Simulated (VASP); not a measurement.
# MoS2 in VASP: single point with r2SCAN

Aim: the single point of MoS2 with r2SCAN.

Everything below comes from runs of VASP 6.6.1. Logs are shortened: lines on timing, memory, paths and dates and some standing lists are left out, and cuts for length are marked.

### Step 1. The cell of the first run

The cell holds a slab with vacuum, 9 atoms: a = 5.514 Å, b = 5.514 Å, c = 24.460 Å, α = 90.00°, β = 90.00°, γ = 120.00°.

### Step 2. Single point, r2SCAN

The input, POSCAR:

```
MoS2
1.0
    0.0000000290      5.5139560378      0.0000000000
   -4.7752260186     -2.7569779938      0.0000000000
    0.0000000000      0.0000000000     24.4596027290
S Mo
6 3
Direct
    0.8333333333      0.1666666667      0.5614968748
    0.5000000000      0.5000000000      0.5619731035
    0.1666666667      0.8333333333      0.5611841267
    0.8333333333      0.1666666667      0.6896078207
    0.5000000000      0.5000000000      0.6898491900
    0.1666666667      0.8333333333      0.6894481328
    0.1673921624      0.5004967895      0.6262873138
    0.8331046270      0.8326078376      0.6262873138
    0.4995032105      0.1668953730      0.6262873138
```

The input, INCAR.step1:

```
SYSTEM = MoS2
ALGO = Normal
DIPOL = 0.5 0.5 0.626
EDIFF = 1E-5
ENCUT = 440
GGA = PE
GGA_COMPAT = .False.
IDIPOL = 3
ISMEAR = 0
LASPH = .True.
LCHARG = .False.
LDIPOL = .True.
LREAL = .False.
LWAVE = .True.
NBANDS = 49
NELM = 120
NELMDL = -8
PREC = Accurate
SIGMA = 0.04
```

The input, INCAR.step2:

```
SYSTEM = MoS2
ALGO = Normal
DIPOL = 0.5 0.5 0.626
EDIFF = 1E-6
ENCUT = 440
GGA_COMPAT = .False.
IDIPOL = 3
ISIF = 2
ISMEAR = 0
ISTART = 1
LASPH = .True.
LCHARG = .True.
LDIPOL = .True.
LELF = .True.
LMIXTAU = .True.
LREAL = .False.
LVACPOTAV = .True.
LVHAR = .True.
LWAVE = .False.
METAGGA = R2SCAN
NBANDS = 49
NELM = 120
PREC = Accurate
SIGMA = 0.04
```

The input, KPOINTS:

```
k-points
0
Gamma
  9 9 1
  0 0 0
```

Potentials or basis: VASP PAW PBE potentials, release 64 (S, Mo_sv).

Run with:

```
$ cat potpaw_PBE.64/S/POTCAR potpaw_PBE.64/Mo_sv/POTCAR > POTCAR
$ cp INCAR.step1 INCAR
$ mpirun -np 1 vasp_std > vasp.out
$ cp INCAR.step2 INCAR
$ mpirun -np 1 vasp_std > vasp.out
```

OUTCAR:

```text
SYSTEM = MoS2
   EDIFF = 1E-6
   ENCUT = 440
   ISIF = 2
   ISMEAR = 0
   ISTART = 1
   LASPH = .True.
   LREAL = .False.
   METAGGA = R2SCAN
   NELM = 120
   PREC = Accurate

 ion  position               nearest neighbor table
   1  0.833  0.167  0.561-   9 2.43   7 2.43   8 2.43
   2  0.500  0.500  0.562-   9 2.42   8 2.42   7 2.42
   3  0.167  0.833  0.561-   7 2.43   9 2.43   8 2.43
   4  0.833  0.167  0.690-   9 2.41   7 2.41   8 2.41
   5  0.500  0.500  0.690-   9 2.41   8 2.41   7 2.41
   6  0.167  0.833  0.689-   7 2.40   9 2.40   8 2.40
   7  0.167  0.500  0.626-   6 2.40   5 2.41   4 2.41   2 2.42   1 2.43   3 2.43   8 3.18   9 3.18
                             8 3.18   9 3.18   9 3.19   8 3.19
   8  0.833  0.833  0.626-   6 2.40   5 2.41   4 2.41   2 2.42   1 2.43   3 2.43   7 3.18   9 3.18
                             9 3.18   7 3.18   9 3.19   7 3.19
   9  0.500  0.167  0.626-   6 2.40   5 2.41   4 2.41   2 2.42   1 2.43   3 2.43   7 3.18   8 3.18
                             8 3.18   7 3.18   7 3.19   8 3.19

  LATTYP: Found a hexagonal cell.
 ALAT       =     5.5139560378
 C/A-ratio  =     4.4359444583

  Lattice vectors:

 A1 = (   0.0000000290,   5.5139560378,   0.0000000000)
 A2 = (  -4.7752260186,  -2.7569779938,   0.0000000000)
 A3 = (   0.0000000000,   0.0000000000,  24.4596027290)

Analysis of symmetry for initial positions (statically):
=====================================================================
 Subroutine PRICEL returns:
 Original cell was already a primitive cell.

 Routine SETGRP: Setting up the symmetry group for a
 hexagonal supercell.

 Subroutine GETGRP returns: Found  3 space group operations
 (whereof  1 operations were pure point group operations)
 out of a pool of 24 trial point group operations.

The static configuration has the point symmetry C_1 .
 The point group associated with its full space group is C_3 .

Analysis of symmetry for dynamics (positions and initial velocities):
=====================================================================
 Subroutine PRICEL returns:
 Original cell was already a primitive cell.

 Routine SETGRP: Setting up the symmetry group for a
 hexagonal supercell.

 Subroutine GETGRP returns: Found  3 space group operations
 (whereof  1 operations were pure point group operations)
 out of a pool of 24 trial point group operations.

The dynamic configuration has the point symmetry C_1 .
 The point group associated with its full space group is C_3 .

 Subroutine INISYM returns: Found  3 space group operations
 (whereof  1 operations are pure point group operations),
 and found     1 'primitive' translations

----------------------------------------------------------------------------------------

                                     Primitive cell

  volume of cell :     644.0308

  direct lattice vectors                    reciprocal lattice vectors
     0.000000029  5.513956038  0.000000000    -0.104707085  0.181357993  0.000000000
    -4.775226019 -2.756977994  0.000000000    -0.209414172  0.000000001  0.000000000
     0.000000000  0.000000000 24.459602729     0.000000000  0.000000000  0.040883738

  length of vectors
     5.513956038  5.513956038 24.459602729     0.209414172  0.209414172  0.040883738

  position of ions in fractional coordinates (direct lattice)
     0.833333333  0.166666667  0.561496875
     0.500000000  0.500000000  0.561973104
     0.166666667  0.833333333  0.561184127
     0.833333333  0.166666667  0.689607821
     0.500000000  0.500000000  0.689849190
     0.166666667  0.833333333  0.689448133
     0.167392162  0.500496789  0.626287314
     0.833104627  0.832607838  0.626287314
     0.499503211  0.166895373  0.626287314

  ion indices of the primitive-cell ions
   primitive index   ion index
                 1           1
                 2           2
                 3           3
                 4           4
                 5           5
                 6           6
                 7           7
                 8           8
                 9           9

----------------------------------------------------------------------------------------

 KPOINTS: k-points

Automatic generation of k-mesh.
 Grid dimensions read from file:
 generate k-points for:    9    9    1

 Generating k-lattice:

  Cartesian coordinates                     Fractional coordinates (reciprocal lattice)
    -0.011634121  0.020150888  0.000000000     0.111111111 -0.000000000  0.000000000
    -0.023268241  0.000000000  0.000000000     0.000000000  0.111111111  0.000000000
     0.000000000  0.000000000  0.040883738     0.000000000  0.000000000  1.000000000

  Length of vectors
     0.023268241  0.023268241  0.040883738

  Shift w.r.t. Gamma in fractional coordinates (k-lattice)
     0.000000000  0.000000000  0.000000000

 Subroutine IBZKPT returns following result:
 ===========================================

 Found     15 irreducible k-points:

 Following reciprocal coordinates:
            Coordinates               Weight
  0.000000  0.000000  0.000000      1.000000
  0.111111  0.000000  0.000000      6.000000
  0.222222 -0.000000  0.000000      6.000000
  0.333333  0.000000  0.000000      6.000000
  0.444444 -0.000000  0.000000      6.000000
  0.111111  0.111111  0.000000      6.000000
  0.222222  0.111111  0.000000      6.000000
 -0.222222  0.333333  0.000000      6.000000
  0.333333  0.111111  0.000000      6.000000
 -0.333333  0.444444  0.000000      6.000000
  0.444444  0.111111  0.000000      6.000000
  0.222222  0.222222  0.000000      6.000000
  0.333333  0.222222  0.000000      6.000000
 -0.333333 -0.444444  0.000000      6.000000
  0.333333  0.333333  0.000000      2.000000
   k-points           NKPTS =     15   k-points in BZ     NKDIM =     15   number of bands    NBANDS=     49
   number of dos      NEDOS =    301   number of ions     NIONS =      9
   total plane-waves  NPLWV = 268800
   dimension x,y,z NGX =    40 NGY =   40 NGZ =  168
   dimension x,y,z NGXF=    80 NGYF=   80 NGZF=  336
   ions per type =               6   3
   NGX,Y,Z   is equivalent  to a cutoff of  12.06, 12.06, 11.42 a.u.
   NGXF,Y,Z  is equivalent  to a cutoff of  24.12, 24.12, 22.84 a.u.
 SYSTEM =  MoS2
   PREC   = accura    normal or accurate (medium, high low for compatibility)
   ISTART =      1    job   : 0-new  1-cont  2-samecut
   ICHARG =      0    charge: 1-file 2-atom 10-const
   ISPIN  =      1    spin polarized calculation?
   LNONCOLLINEAR =      F non collinear calculations
   LSORBIT =      F    spin-orbit coupling
   LASPH  =      T    aspherical Exc in radial PAW
   ENCUT  =  440.0 eV  32.34 Ry    5.69 a.u.   9.43  9.43 41.83*2*pi/ulx,y,z
   NELM   =    120;   NELMIN=  2; NELMDL=  0     # of ELM steps
   EDIFF  = 0.1E-05   stopping-criterion for ELM
   LREAL  =      F    real-space projection
   EDIFFG = 0.1E-04   stopping-criterion for IOM
   NSW    =      0    number of steps for IOM
   IBRION =     -1    ionic relax: 0-MD 1-quasi-New 2-CG
   NFREE  =      0    steps in history (QN), initial steepest desc. (CG)
   ISIF   =      2    stress and relaxation
   ISYM   =      2    0-nonsym 1-usesym 2-fastsym
   POTIM  = 0.5000    time-step for ionic-motion
   TEBEG  =    0.0;   TEEND  =   0.0 temperature during run
   PSTRESS=    0.0 pullay stress
   NELECT =      78.0000    total number of electrons
   NUPDOWN=      -1.0000    fix difference up-down
   EMIN   =  10.00;   EMAX   =-10.00  energy-range for DOS
   EFERMI =   0.00;   METHOD = LEGACY
   ISMEAR =     0;   SIGMA  =   0.04  broadening in eV -4-tet -1-fermi 0-gaus
   EFERMI_NEDOS =   21; number of points for ismear=-14 and -15
   IALGO  =     38    algorithm
   IMIX   =      4    mixing-type and parameters
     AMIX     =   0.40;   BMIX     =  1.00
     AMIX_MAG =   1.60;   BMIX_MAG =  1.00
  volume/ion in A,a.u.               =      71.56       482.90
  Fermi-wavevector in a.u.,A,eV,Ry     =   0.809974  1.530628  8.926199  0.656057
  Thomas-Fermi vector in A             =   1.919063
   LORBIT       =      0    0 simple, 1 ext, 2 COOP (PROOUT), +10 PAW based schemes
   METAGGA = R2SCAN    functional components
   LHFCALC =     F    Hartree Fock is set to
   AEXX    =    0.0000 exact exchange contribution
   IVDW    =     0    specifies the selected vdW correction
   LEPSILON=     F    determine dielectric tensor
   LRPA    =     F    only Hartree local field effects (RPA)
 non-spin polarized calculation
 Gauss-broadening in eV      SIGMA  =   0.04
  energy-cutoff  :      440.00
  volume of cell :      644.03
 maximum number of plane-waves:     13551
 NGX is ok and might be reduce to    40
   NGX = 19   NGY = 19   NGZ = 83

 number of electron      78.0000007 magnetization

 dipolmoment           0.000000      0.000000      0.002595 electrons x Angstroem

 Free energy of the ion-electron system (eV)
  ---------------------------------------------------
  ext. energy  EPLUGINS =         0.00000000
  ---------------------------------------------------
  free energy    TOTEN  =      -134.97477425 eV

  energy without entropy =     -134.97477425  energy(sigma->0) =     -134.97477425

 E-fermi :  -2.5704     XC(G=0):  -3.1565

 val. band max:       -2.9219923098   @ k =   0.0000   0.0000   0.0000
 cond. band min:      -1.1468538958   @ k =   0.0000   0.0000   0.0000
 fundamental gap:      1.7751384140
 Fermi energy:        -2.5704118370

 k-point     1 :       0.0000    0.0000    0.0000
  band No.  band energies     occupation
      1     -65.7445      2.00000
      2     -65.6982      2.00000
      3     -65.6982      2.00000
      4     -39.2445      2.00000
      5     -39.2332      2.00000
      6     -39.1938      2.00000
[... 41 lines left out ...]
     48       0.7938      0.00000
     49       0.8098      0.00000

 k-point     2 :       0.1111    0.0000    0.0000
  band No.  band energies     occupation
      1     -65.7429      2.00000
      2     -65.6991      2.00000
      3     -65.6989      2.00000
      4     -39.2660      2.00000
      5     -39.2556      2.00000
      6     -39.1647      2.00000
[... 41 lines left out ...]
     48       0.6227      0.00000
     49       0.6606      0.00000

 k-point     3 :       0.2222   -0.0000    0.0000
  band No.  band energies     occupation
      1     -65.7382      2.00000
      2     -65.7022      2.00000
      3     -65.7005      2.00000
      4     -39.2974      2.00000
      5     -39.2654      2.00000
      6     -39.1403      2.00000
[... 41 lines left out ...]
     48       0.4435      0.00000
     49       0.6861      0.00000

 k-point     4 :       0.3333    0.0000    0.0000
  band No.  band energies     occupation
      1     -65.7312      2.00000
      2     -65.7076      2.00000
      3     -65.7022      2.00000
      4     -39.3218      2.00000
      5     -39.2471      2.00000
      6     -39.1265      2.00000
[... 509 lines left out ...]
     48       0.9823      0.00000
     49       1.2186      0.00000

 k-point    14 :      -0.3333   -0.4444    0.0000
  band No.  band energies     occupation
      1     -65.7202      2.00000
      2     -65.7129      2.00000
      3     -65.7080      2.00000
      4     -39.2905      2.00000
      5     -39.2389      2.00000
      6     -39.1766      2.00000
[... 41 lines left out ...]
     48       0.9822      0.00000
     49       1.2187      0.00000

 k-point    15 :       0.3333    0.3333    0.0000
  band No.  band energies     occupation
      1     -65.7140      2.00000
      2     -65.7137      2.00000
      3     -65.7133      2.00000
      4     -39.2442      2.00000
      5     -39.2397      2.00000
      6     -39.2356      2.00000
[... 41 lines left out ...]
     48       0.7512      0.00000
     49       1.3692      0.00000

------------------------ aborting loop because EDIFF is reached ----------------------------------------

  FORCE on cell =-STRESS in cart. coord.  units (eV):
  Direction    XX          YY          ZZ          XY          YZ          ZX
  --------------------------------------------------------------------------------------
  -------------------------------------------------------------------------------------
  Total       -0.8189971     -0.8189971     -2.6472097     -0.0000000      0.0000000      0.0000000
  in kB       -2.0374470     -2.0374470     -6.5855538     -0.0000001      0.0000000      0.0000000
  external PRESSURE =      -3.5534826 kB  Pullay stress =       0.0000000 kB

 VOLUME and BASIS-vectors are now :
 -----------------------------------------------------------------------------
  energy-cutoff  :      440.00
  volume of cell :      644.03
      direct lattice vectors                 reciprocal lattice vectors
     0.000000029  5.513956038  0.000000000    -0.104707085  0.181357993  0.000000000
    -4.775226019 -2.756977994  0.000000000    -0.209414172  0.000000001  0.000000000
     0.000000000  0.000000000 24.459602729     0.000000000  0.000000000  0.040883738

 POSITION                                       TOTAL-FORCE (eV/Angst)
 -----------------------------------------------------------------------------------
     -0.79587      4.13547     13.73399        -0.000000      0.000000      0.564054
     -2.38761      1.37849     13.74564        -0.000000      0.000000      0.373362
     -3.97936     -1.37849     13.72634        -0.000000      0.000000      0.618277
     -0.79587      4.13547     16.86753        -0.000000      0.000000     -0.031059
     -2.38761      1.37849     16.87344        -0.000000      0.000000     -0.032525
     -3.97936     -1.37849     16.86363        -0.000000      0.000000      0.049705
     -2.38999     -0.45687     15.31874         0.040595     -0.072897     -0.513938
     -3.97589      2.29822     15.31874        -0.083429      0.001293     -0.513938
     -0.79696      2.29411     15.31874         0.042834      0.071605     -0.513938
 -----------------------------------------------------------------------------------
    total drift:                               -0.000002     -0.000000      0.000723

  FREE ENERGIE OF THE ION-ELECTRON SYSTEM (eV)
  ---------------------------------------------------
  free  energy   TOTEN  =      -134.9747742486 eV

  energy  without entropy=     -134.9747742486  energy(sigma->0) =     -134.97477425

 vacuum level on the upper side and lower side of the slab         3.211         3.193
```

Wall time 80 min (1 thread of Intel Xeon 8259CL, shared host); peak memory 0.82 GiB.

What came out:

```yaml
Free_energy: -134.9748 eV
Largest_force: 0.618 eV/Å
Band_gap_on_the_k_mesh: 1.78 eV
```

Forces in eV/Å, atoms in the order of the input:
```
S    0.000  0.000  0.564
S    0.000  0.000  0.373
S    0.000  0.000  0.618
S    0.000  0.000 -0.031
S    0.000  0.000 -0.033
S    0.000  0.000  0.050
Mo   0.041 -0.073 -0.514
Mo  -0.083  0.001 -0.514
Mo   0.043  0.072 -0.514
```

Caveat: the PAW data sets were made with another functional, which shifts forces and pressure a little.
